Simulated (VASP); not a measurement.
# LiAl4O (P3m1) in VASP: single point with PBE

Aim: the single point of LiAl4O with PBE.

Program: VASP 6.6.1. These are calculated values, not measurements. Logs are shortened: lines on timing, memory, paths and dates and some standing lists are left out, and cuts for length are marked.

### 1 The cell of the first run

It takes space group P3m1 (No. 156, trigonal). Conventional cell: a = 2.885 Å, b = 2.885 Å, c = 13.997 Å, α = 90.00°, β = 90.00°, γ = 120.00°. Within 3.7 Å of Li (site symmetry 3m) lie 6 Al at 2.82 to 2.83 Å and 6 Li at 2.89 Å. Al (site symmetry 3m) has 3 Li at 2.83 Å and 9 Al at 2.86 to 2.89 Å within 3.7 Å. Within 3.8 Å of Al (site symmetry 3m) lie 9 Al at 2.86 to 2.89 Å. Within 2.4 Å of Al (site symmetry 3m) lie 3 O at 1.82 Å. Within 3.7 Å of Al (site symmetry 3m) lie 3 Li at 2.82 Å and 9 Al at 2.89 to 2.91 Å and 1 O at 3.13 Å. O (site symmetry 3m) has 3 Al at 1.82 Å within 2.4 Å.

### 2 Single point, PBE

POSCAR

```
LiAl4O
1.0
    2.8853897553      0.0000000000      0.0000000000
   -1.4426948777      2.4988208279      0.0000000000
    0.0000000000      0.0000000000     13.9973159692
Li Al O
1 4 1
Direct
    0.0000000000      0.0000000000      0.5322839430
    0.6666666667      0.3333333333      0.6954546922
    0.0000000000      0.0000000000      0.8618254583
    0.0000000000      0.0000000000      0.1995493317
    0.6666666667      0.3333333333      0.3699230989
    0.6666666667      0.3333333333      0.1465674761
```

INCAR.step1

```
ALGO = Normal
EDIFF = 1E-6
ENCUT = 650
GGA = PE
GGA_COMPAT = False
ISIF = 2
ISMEAR = 0
LASPH = True
LCHARG = True
LORBIT = 11
LREAL = False
LWAVE = False
NBANDS = 20
NEDOS = 2001
NELM = 120
PREC = Accurate
SIGMA = 0.1
```

KPOINTS.step1

```
k-points
0
Gamma
  18 18 4
```

INCAR.step2

```
ALGO = Normal
EDIFF = 1E-6
ENCUT = 650
GGA = PE
GGA_COMPAT = False
ICHARG = 11
ISIF = 2
ISMEAR = -5
LASPH = True
LCHARG = False
LORBIT = 11
LREAL = False
LWAVE = False
NEDOS = 1001
NELM = 120
PREC = Accurate
SIGMA = 0.1
```

KPOINTS.step2

```
k-points
0
Gamma
  27 27 6
```

Potentials or basis: VASP PAW PBE potentials, release 64 (Li_sv, Al, O).

Run with:

```console
$ cat potpaw_PBE.64/Li_sv/POTCAR potpaw_PBE.64/Al/POTCAR potpaw_PBE.64/O/POTCAR > POTCAR
$ cp INCAR.step1 INCAR
$ cp KPOINTS.step1 KPOINTS
$ mpirun -np 1 vasp_std > vasp.out
$ cp INCAR.step2 INCAR
$ cp KPOINTS.step2 KPOINTS
$ mpirun -np 1 vasp_std > vasp.out
```

OUTCAR:

```text
EDIFF = 1E-6
   ENCUT = 650
   GGA = PE
   ICHARG = 11
   ISIF = 2
   ISMEAR = -5
   LASPH = True
   LORBIT = 11
   LREAL = False
   NELM = 120
   PREC = Accurate

 ion  position               nearest neighbor table
   1  0.000  0.000  0.532-   5 2.82   5 2.82   5 2.82   2 2.83   2 2.83   2 2.83
   2  0.667  0.333  0.695-   1 2.83   1 2.83   1 2.83   3 2.86   3 2.86   3 2.86
   3  0.000  0.000  0.862-   2 2.86   2 2.86   2 2.86
   4  0.000  0.000  0.200-   6 1.82   6 1.82   6 1.82   5 2.91   5 2.91   5 2.91
   5  0.667  0.333  0.370-   1 2.82   1 2.82   1 2.82   4 2.91   4 2.91   4 2.91
   6  0.667  0.333  0.147-   4 1.82   4 1.82   4 1.82

  LATTYP: Found a hexagonal cell.
 ALAT       =     2.8853897553
 C/A-ratio  =     4.8511005986

  Lattice vectors:

 A1 = (   2.8853897553,   0.0000000000,   0.0000000000)
 A2 = (  -1.4426948777,   2.4988208279,   0.0000000000)
 A3 = (   0.0000000000,   0.0000000000,  13.9973159692)

Analysis of symmetry for initial positions (statically):
=====================================================================
 Subroutine PRICEL returns:
 Original cell was already a primitive cell.

 Routine SETGRP: Setting up the symmetry group for a
 hexagonal supercell.

 Subroutine GETGRP returns: Found  6 space group operations
 (whereof  6 operations were pure point group operations)
 out of a pool of 24 trial point group operations.

The static configuration has the point symmetry C_3v.

Analysis of symmetry for dynamics (positions and initial velocities):
=====================================================================
 Subroutine PRICEL returns:
 Original cell was already a primitive cell.

 Routine SETGRP: Setting up the symmetry group for a
 hexagonal supercell.

 Subroutine GETGRP returns: Found  6 space group operations
 (whereof  6 operations were pure point group operations)
 out of a pool of 24 trial point group operations.

The dynamic configuration has the point symmetry C_3v.

 Subroutine INISYM returns: Found  6 space group operations
 (whereof  6 operations are pure point group operations),
 and found     1 'primitive' translations

----------------------------------------------------------------------------------------

                                     Primitive cell

  volume of cell :     100.9217

  direct lattice vectors                    reciprocal lattice vectors
     2.885389755  0.000000000  0.000000000     0.346573629  0.200094378  0.000000000
    -1.442694878  2.498820828  0.000000000     0.000000000  0.400188757  0.000000000
     0.000000000  0.000000000 13.997315969     0.000000000  0.000000000  0.071442268
[... 122 lines left out ...]
   IVDW    =     0    specifies the selected vdW correction
   LEPSILON=     F    determine dielectric tensor
   LRPA    =     F    only Hartree local field effects (RPA)
 non-spin polarized calculation
 Fermi weights with tetrahedron method with Bloechl corrections
  energy-cutoff  :      650.00
  volume of cell :      100.92
 maximum number of plane-waves:      3852

 number of electron      20.9999995 magnetization

 Free energy of the ion-electron system (eV)
  ---------------------------------------------------
  ext. energy  EPLUGINS =         0.00000000
  ---------------------------------------------------
  free energy    TOTEN  =       -25.90321978 eV

  energy without entropy =      -25.90321978  energy(sigma->0) =      -25.90321978

 E-fermi :   5.4117     XC(G=0):  -9.1243

 val. band max:        5.4425341706   @ k =   0.2593   0.1852   0.5000
 cond. band min:       5.3604652873   @ k =   0.0000   0.3704   0.3333
 fundamental gap:     -0.0820688833
 Fermi energy:         5.4117414205

 k-point     1 :       0.0000    0.0000    0.0000
  band No.  band energies     occupation
      1     -40.7602      2.00000
      2     -16.0722      2.00000
      3      -4.5572      2.00000
      4      -4.2756      2.00000
      5      -1.6490      2.00000
      6      -1.4431      2.00000
      7       0.3965      2.00000
      8       0.3965      2.00000
      9       1.7994      2.00000
     10       2.3155      2.00000
     11       6.2732      0.00000
     12       7.0544      0.00000
     13      10.3736      0.00000
     14      11.3031      0.00000
[... 377 lines left out ...]
      1     -40.7387      2.00000
      2     -15.1673      2.00000
      3      -3.2760      2.00000
      4      -1.0706      2.00000
      5      -1.0173      2.00000
      6      -0.2976      2.00000
      7       0.6044      2.00000
      8       1.7882      2.00000
      9       3.7877      2.00000
     10       4.2324      2.00000
     11       4.8164      2.00000
     12       5.6054     -0.00304
     13       6.8257      0.00000
     14       7.8307      0.00000

 [... further k-points ...]

------------------------ aborting loop because EDIFF is reached ----------------------------------------

  FORCE on cell =-STRESS in cart. coord.  units (eV):
  Direction    XX          YY          ZZ          XY          YZ          ZX
  --------------------------------------------------------------------------------------
  -------------------------------------------------------------------------------------
  Total       -0.0855399     -0.0855399     -0.1404861      0.0000000      0.0000000     -0.0000000
  in kB       -1.3579843     -1.3579843     -2.2302809      0.0000000      0.0000000     -0.0000000
  external PRESSURE =      -1.6487498 kB  Pullay stress =       0.0000000 kB

 VOLUME and BASIS-vectors are now :
 -----------------------------------------------------------------------------
  energy-cutoff  :      650.00
  volume of cell :      100.92
      direct lattice vectors                 reciprocal lattice vectors
     2.885389755  0.000000000  0.000000000     0.346573629  0.200094378  0.000000000
    -1.442694878  2.498820828  0.000000000     0.000000000  0.400188757  0.000000000
     0.000000000  0.000000000 13.997315969     0.000000000  0.000000000  0.071442268

 POSITION                                       TOTAL-FORCE (eV/Angst)
 -----------------------------------------------------------------------------------
      0.00000      0.00000      7.45055         0.000000      0.000000      0.051412
      1.44269      0.83294      9.73450         0.000000      0.000000      0.014222
      0.00000      0.00000     12.06324         0.000000      0.000000     -0.040193
      0.00000      0.00000      2.79316         0.000000      0.000000     -0.026920
      1.44269      0.83294      5.17793         0.000000      0.000000     -0.015281
      1.44269      0.83294      2.05155        -0.000000     -0.000000      0.016760
 -----------------------------------------------------------------------------------
    total drift:                               -0.000897      0.000518      0.012390

  FREE ENERGIE OF THE ION-ELECTRON SYSTEM (eV)
  ---------------------------------------------------
  free  energy   TOTEN  =       -25.9032197801 eV

  energy  without entropy=      -25.9032197801  energy(sigma->0) =      -25.90321978

 total charge

# of ion       s       p       d       tot
------------------------------------------
    1        2.027   0.070   0.000   2.097
    2        0.441   0.331   0.000   0.772
    3        0.456   0.300   0.000   0.756
    4        0.356   0.401   0.000   0.756
    5        0.448   0.323   0.000   0.771
    6        1.559   3.582   0.000   5.141
--------------------------------------------------
tot          5.288   5.006   0.000  10.294
```

It took 12 min on 1 thread of Oxide Virtual Turin-like, shared host; peak memory 0.82 GiB.

What came out:

```yaml
Valence_electrons_inside_the_program's_atomic_spheres: Li 2.10; Al 0.77, 0.76 (each value once); O 5.14
```

Levels at points of the mesh, in eV from the Fermi level:
```tsv
k point	band 7	band 8	band 9	band 10	band 11	band 12	band 13	band 14
(0.00, 0.00, 0.00)	-5.02	-5.02	-3.61	-3.10	0.86	1.64	4.96	5.89
(0.00, 0.00, 0.50)	-5.02	-5.02	-3.88	-2.76	0.31	2.48	4.03	6.88
```
